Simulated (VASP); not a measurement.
# GdTaO2 (P4/mmm) in VASP: a series of runs, part 2 of 2

VASP 6.6.1. Earlier steps stand in the parts before.

**3. Single point, PBE, collinear spin, ferromagnetic start**

This run uses another cell than the first one, of 16.20 Å³/atom.

File INCAR:

```
SYSTEM = GdTaO2
PREC     = Accurate       ! precision mode
ENCUT    = 600            ! plane-wave cutoff, eV
EDIFF    = 1E-6           ! SCF threshold, eV
ISMEAR   = 0              ! smearing method
SIGMA    = 0.1            ! smearing width, eV
LREAL    = .False.        ! projectors in reciprocal space
LASPH    = .True.         ! aspherical terms in the spheres
NELM     = 200            ! most SCF steps
ALGO     = Normal         ! electronic algorithm
ISIF     = 2              ! what is computed and relaxed
LWAVE    = .False.        ! write WAVECAR
LCHARG   = .True.         ! write CHGCAR
ISPIN    = 2              ! spin polarisation
MAGMOM   = 7 0 0 0        ! initial moments
LORBIT   = 11             ! projections on sites
LMAXMIX  = 6              ! l up to which the mixer works
GGA      = PE             ! functional
LELF     = .True.         ! ELF
LVHAR    = .True.       
NBANDS   = 32             ! bands
GGA_COMPAT= .False.
```

File KPOINTS:

```
regular mesh
0
Gamma
  6 6 4
  0 0 0
```

File POSCAR:

```
GdTaO2
1.0
    3.0465867900      0.0000000000      0.0000000000
    0.0000000000      3.0465867900      0.0000000000
    0.0000000000      0.0000000000      6.9817518400
Gd Ta O
1 1 2
Direct
    0.5000000000      0.5000000000      0.5000000000
    0.5000000000      0.5000000000      0.0000000000
    0.5000000000      0.0000000000      0.0000000000
    0.0000000000      0.5000000000      0.0000000000
```

Potentials or basis: VASP PAW PBE potentials, release 64 (Gd, Ta_pv, O).

Launch:

```console
> cat potpaw_PBE.64/Gd/POTCAR potpaw_PBE.64/Ta_pv/POTCAR potpaw_PBE.64/O/POTCAR > POTCAR
> mpirun -np 1 vasp_std > vasp.out
```

It took 8.1 min on 1 thread of Oxide Virtual Turin-like, shared host; peak memory 0.28 GiB.

The run converged, but its numbers aren't listed here, since they failed a check.

Caveat: the stress differs along the axes, from 2 to 287 GPa; spin-orbit coupling is left out, which moves the levels of the heavy elements; a cell with one magnetic atom can't hold antiferromagnetic order, which such compounds often take; semilocal functionals describe open f shells poorly, which spoils levels, moments and volumes.

**4. Single point, PBE, collinear spin, ferromagnetic start**

File INCAR:

```
PREC = Accurate ; ENCUT = 600
EDIFF = 1E-6 ; ISMEAR = 0
SIGMA = 0.1 ; LREAL = F
LASPH = T ; NELM = 200
ALGO = Normal ; ISIF = 2
LWAVE = F ; LCHARG = F
ISPIN = 2 ; MAGMOM = 7 0 0 0
LORBIT = 11 ; LMAXMIX = 6
GGA = PE ; NBANDS = 32
GGA_COMPAT = F
```

File KPOINTS:

```
Automatic mesh
0
Gamma
  6 6 4
```

File POSCAR:

```
GdTaO2
1.0
    3.8828908572      0.0000000000      0.0000000000
    0.0000000000      3.8828908572      0.0000000000
    0.0000000000      0.0000000000      6.7425243197
Gd Ta O
1 1 2
Direct
    0.5000000000      0.5000000000      0.5000000000
    0.5000000000      0.5000000000      0.0000000000
    0.5000000000      0.0000000000      0.0000000000
    0.0000000000      0.5000000000      0.0000000000
```

Potentials or basis: VASP PAW PBE potentials, release 64 (Gd, Ta_pv, O).

Launch:

```console
> cat potpaw_PBE.64/Gd/POTCAR potpaw_PBE.64/Ta_pv/POTCAR potpaw_PBE.64/O/POTCAR > POTCAR
> mpirun -np 1 vasp_std > vasp.out
```

OUTCAR:

```text
PREC = Accurate
   ENCUT = 600
   EDIFF = 1E-6
   ISMEAR = 0
   LREAL = F
   LASPH = T
   NELM = 200
   ISIF = 2
   ISPIN = 2
   LORBIT = 11
   GGA = PE

 ion  position               nearest neighbor table
   1  0.500  0.500  0.500-   2 3.37   2 3.37
   2  0.500  0.500  0.000-   3 1.94   4 1.94   3 1.94   4 1.94   1 3.37   1 3.37
   3  0.500  0.000  0.000-   2 1.94   2 1.94
   4  0.000  0.500  0.000-   2 1.94   2 1.94

[... 1913 lines left out ...]
     3.882890857  0.000000000  0.000000000     0.257540074  0.000000000  0.000000000
     0.000000000  3.882890857  0.000000000     0.000000000  0.257540074  0.000000000
     0.000000000  0.000000000  6.742524320     0.000000000  0.000000000  0.148312405

 POSITION                                       TOTAL-FORCE (eV/Angst)
 -----------------------------------------------------------------------------------
      1.94145      1.94145      3.37126         0.000000      0.000000      0.000000
      1.94145      1.94145      0.00000         0.000000      0.000000      0.000000
      1.94145      0.00000      0.00000         0.000000      0.000000      0.000000
      0.00000      1.94145      0.00000         0.000000      0.000000      0.000000
 -----------------------------------------------------------------------------------
    total drift:                                0.000000      0.000000     -0.000000

  FREE ENERGIE OF THE ION-ELECTRON SYSTEM (eV)
  ---------------------------------------------------
  free  energy   TOTEN  =       -39.0881295616 eV

  energy  without entropy=      -39.0556517710  energy(sigma->0) =      -39.07189067

 total charge

# of ion       s       p       d       f       tot
--------------------------------------------------
    1        2.067   5.560   0.426   7.131  15.184
    2        0.409   6.277   2.156   0.000   8.841
    3        1.573   3.492   0.000   0.000   5.065
    4        1.573   3.492   0.000   0.000   5.065
--------------------------------------------------
tot          5.623  18.820   2.582   7.131  34.155

 magnetization (x)

# of ion       s       p       d       f       tot
--------------------------------------------------
    1        0.013  -0.065   0.277   6.668   6.893
    2       -0.002  -0.000  -0.026   0.000  -0.029
    3        0.000   0.003   0.000   0.000   0.004
    4        0.000   0.003   0.000   0.000   0.004
--------------------------------------------------
tot          0.012  -0.058   0.250   6.668   6.872
```

Run time: 15 min. Hardware: 1 thread of Oxide Virtual Turin-like, shared host; peak memory 0.38 GiB.

Results:

| Item | Value |
| --- | --- |
| Free energy | -39.0881 eV |
| Pressure | 0.2 GPa |
| Net moment | 7.70 μB per cell |
| Site moments | Gd +6.89; Ta -0.03; O +0.00 μB |
| Valence electrons inside the program's atomic spheres | Gd 15.18; Ta 8.84; O 5.07 |

Stress tensor (GPa, compression positive):
```
 0.37  0.00  0.00
 0.00  0.37  0.00
 0.00  0.00 -0.27
```

Levels at points of the mesh, in eV from the Fermi level:
Spin up:
```
           k point  band 22  band 23  band 24  band 25  band 26  band 27
(0.00, 0.00, 0.00)    -2.73    -2.73    -1.73    -0.65     0.08     0.08
(0.50, 0.00, 0.00)    -3.55    -2.55    -0.90     0.25     0.35     0.41
(0.50, 0.50, 0.00)    -1.96    -1.84    -0.97     0.89     0.89     2.59
(0.00, 0.00, 0.50)    -2.73    -2.61    -1.61    -0.57     0.43     0.43
(0.50, 0.00, 0.50)    -3.56    -1.12    -0.95    -0.01     0.56     0.63
(0.50, 0.50, 0.50)    -1.84    -1.02    -0.50     0.46     0.49     0.49
```
Spin down:
| k point | band 12 | band 13 | band 14 | band 15 | band 16 | band 17 | band 18 | band 19 | band 20 | band 21 |
| --- | --- | --- | --- | --- | --- | --- | --- | --- | --- | --- |
| (0.00, 0.00, 0.00) | -4.07 | -3.41 | -3.16 | -2.73 | -2.73 | -0.87 | 0.14 | 0.15 | 0.15 | 0.16 |
| (0.50, 0.00, 0.00) | -4.65 | -4.01 | -3.67 | -3.55 | -2.27 | 0.09 | 0.13 | 0.16 | 0.18 | 0.18 |
| (0.50, 0.50, 0.00) | -6.56 | -5.27 | -5.27 | -1.83 | -1.77 | 0.13 | 0.13 | 0.14 | 0.17 | 0.17 |
| (0.00, 0.00, 0.50) | -4.07 | -3.42 | -2.73 | -2.73 | -1.56 | -1.52 | 0.01 | 0.01 | 0.13 | 0.17 |
| (0.50, 0.00, 0.50) | -4.65 | -4.14 | -3.68 | -3.56 | -1.01 | 0.05 | 0.05 | 0.09 | 0.13 | 0.16 |
| (0.50, 0.50, 0.50) | -6.56 | -5.22 | -5.22 | -1.83 | -0.70 | 0.11 | 0.14 | 0.14 | 0.15 | 0.18 |

Caveat: spin-orbit coupling is left out, which moves the levels of the heavy elements; a cell with one magnetic atom can't hold antiferromagnetic order, which such compounds often take; semilocal functionals describe open f shells poorly, which spoils levels, moments and volumes.
